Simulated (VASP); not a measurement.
## CoPt2O2: relaxation of the atoms with PBEsol

Slab: CoPt2O2, a slab with vacuum.

```xyz
5
Lattice="2.8102 0.0000 0.0000 -1.4051 2.4337 0.0000 0.0000 0.0000 20.8989" Properties=species:S:1:pos:R:3 pbc="T T T"
Pt    1.4051    0.8112    7.5000
Pt    0.0000    1.6225   13.3989
O     1.4051    0.8112    9.4862
O     0.0000    1.6225   11.4127
Co    0.0000    0.0000   10.4494
```

```yaml
Program: VASP 6.6.1
Task: relaxation of the atoms
Functional: PBEsol
Potentials_or_basis: VASP PAW PBE potentials, release 64 (Pt, O, Co)
Cutoff: 520 eV
k_mesh: 12 × 12 × 1
Occupations: gaussian, width 0.1 eV
Spin: no spin polarisation
Dipole_correction: yes
Further_INCAR_settings: ALGO = Normal; EDIFF = 1e-06; IBRION = 2; EDIFFG = -0.02; NSW = 80
```

* Energy gained by relaxing: 12.4 meV/atom
* Ionic steps: 5
* Largest force after relaxing: 0.005 eV/Å

Forces on the atoms (eV/Å):
```
Pt   0.000  0.000 -0.005
Pt   0.000  0.000  0.005
O    0.000  0.000 -0.005
O    0.000  0.000  0.005
Co   0.000  0.000  0.000
```

The path:
| step | energy change (eV) | largest force (eV/Å) | pressure (GPa) |
| --- | --- | --- | --- |
| 1 | 0.0000 | 0.7940 | -1.59 |
| 2 | -0.0378 | 0.3612 | -2.57 |
| 3 | -0.0388 | 0.4768 | -2.74 |
| 4 | -0.0571 | 0.2169 | -3.51 |
| 5 | -0.0622 | 0.0054 | -4.17 |

Final structure:
```
CELL_PARAMETERS angstrom
2.81018 0.00000 0.00000
-1.40509 2.43369 0.00000
0.00000 0.00000 20.89887
ATOMIC_POSITIONS crystal
Pt 0.66667 0.33333 0.35470
Pt 0.33333 0.66667 0.64530
O 0.66667 0.33333 0.45291
O 0.33333 0.66667 0.54709
Co 0.00000 0.00000 0.50000
```

Levels at points of the mesh, in eV from the Fermi level:
```tsv
k point	band 17	band 18	band 19	band 20	band 21	band 22	band 23	band 24
(0.00, 0.00, 0.00)	-1.70	-0.92	-0.92	-0.78	-0.52	-0.52	-0.20	1.78
(0.50, 0.00, 0.00)	-0.86	-0.21	0.10	0.49	0.49	1.63	1.66	2.42
```

Wall time 2.3 min on 1 thread of Intel(R) Xeon(R) 6975P-C (Granite Rapids) (shared host), peak memory 0.34 GiB.

Caveat: the PAW data sets were made with another functional, which shifts forces and pressure a little; spin-orbit coupling is left out, which moves the levels of the heavy elements; an odd number of electrons without spin polarisation forces a metal; a magnetic or distorted state may lie lower; the run has no spin polarisation. Spin polarisation is off, so any magnetic state and its effect on volume and gap are missing.
